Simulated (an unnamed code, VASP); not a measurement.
## KCl in VASP and in the unnamed code

POSCAR

```
KCl
1.0
    0.0000000000      3.1245390000      3.1561000000
    3.1561000000      0.0000000000      3.1561000000
    3.1561000000      3.1245390000      0.0000000000
K Cl
1 1
Direct
    0.0000000000      0.0000000000      0.0000000000
    0.5000000000      0.5000000000      0.5000000000
```

Contents of INCAR.step1:

```
SYSTEM = KCl
ALGO     = Normal         ! electronic algorithm
EDIFF    = 1E-4           ! SCF threshold, eV
ENCUT    = 520            ! plane-wave cutoff, eV
GGA      = PE             ! functional
ISMEAR   = 0              ! smearing method
LASPH    = .True.         ! aspherical terms in the spheres
LCHARG   = .False.        ! write CHGCAR
LREAL    = .False.        ! projectors in reciprocal space
LWAVE    = .True.         ! write WAVECAR
NBANDS   = 15             ! bands
NELM     = 80             ! most SCF steps
PREC     = Accurate       ! precision mode
SIGMA    = 0.05           ! smearing width, eV
```

The input INCAR.step2:

```
SYSTEM = KCl
ALGO     = Normal         ! electronic algorithm
EDIFF    = 1E-6           ! SCF threshold, eV
ENCUT    = 520            ! plane-wave cutoff, eV
ISIF     = 2              ! what is computed and relaxed
ISMEAR   = 0              ! smearing method
ISTART   = 1            
LASPH    = .True.         ! aspherical terms in the spheres
LCHARG   = .False.        ! write CHGCAR
LMIXTAU  = .True.       
LREAL    = .False.        ! projectors in reciprocal space
LWAVE    = .False.        ! write WAVECAR
METAGGA  = R2SCAN         ! meta-GGA
NBANDS   = 15             ! bands
NELM     = 80             ! most SCF steps
PREC     = Accurate       ! precision mode
SIGMA    = 0.05           ! smearing width, eV
```

The input KPOINTS:

```
k-points
0
Gamma
  6 6 6
  0 0 0
```

Input for the unnamed code:

```yaml
crystal:
  lattice:
    - [0.0, 3.124539, 3.1561]
    - [3.1561, 0.0, 3.1561]
    - [3.1561, 3.124539, 0.0]
  atoms:
    - { symbol: K, position: [0.0, 0.0, 0.0] }
    - { symbol: Cl, position: [0.5, 0.5, 0.5] }
basis:
  ecutwfc: 500
kpoints:
  mp_grid: { grid: [6, 6, 6] }
hamiltonian:
  xc: r2scan
scf:
  occupations: { method: gaussian, width: 0.05 }
output:
  forces: true
  stress: true
  eigenvalues: true
```

Change from the starting cell: strain -0.0100 x Voigt [0, 1, 0, 0, 0, 0], atoms carried along.

Alike in both runs: task single point; functional r2SCAN; k mesh 6 × 6 × 6; occupations gaussian, width 0.05 eV; no spin polarisation.

|  | VASP | unnamed code |
| --- | --- | --- |
| version | VASP 6.6.1 | unnamed code |
| potentials or method | VASP PAW PBE potentials, release 64 (K_sv, Cl) | scalar-relativistic, plane waves, PAW |
| plane-wave cutoff (eV) | 520 | 500 |
| valence electrons in the cell | 16 | 16 |

|  | VASP | unnamed code | unnamed code less VASP |
| --- | --- | --- | --- |
| gap on the k mesh at the Fermi level (eV) | 5.83 | 5.82 | -0.003 |
| least direct gap on the mesh (eV) | 5.83 | 5.82 | -0.003 |
| pressure (GPa) | 0.0 | 0.0 | +0.01 |
| traceless stress, the component that is largest in VASP (GPa) | 0.28 | 0.28 | -0.004 |

VASP's potentials were made for PBE, not for r2SCAN.

Cost of the runs:

- unnamed code: 7.8 s of wall time on 1 thread of an Arm Neoverse N1, started by `dft run input.yaml --threads 1 --pin off --max-ram 2560MiB --backend cpu --events-out ev --progress --plain --runs-dir out`.

Each run was timed once on a shared host, so it is rough. A run may also have computed things that aren't shown. The unnamed code was a development build. These times show the scale of the cost.
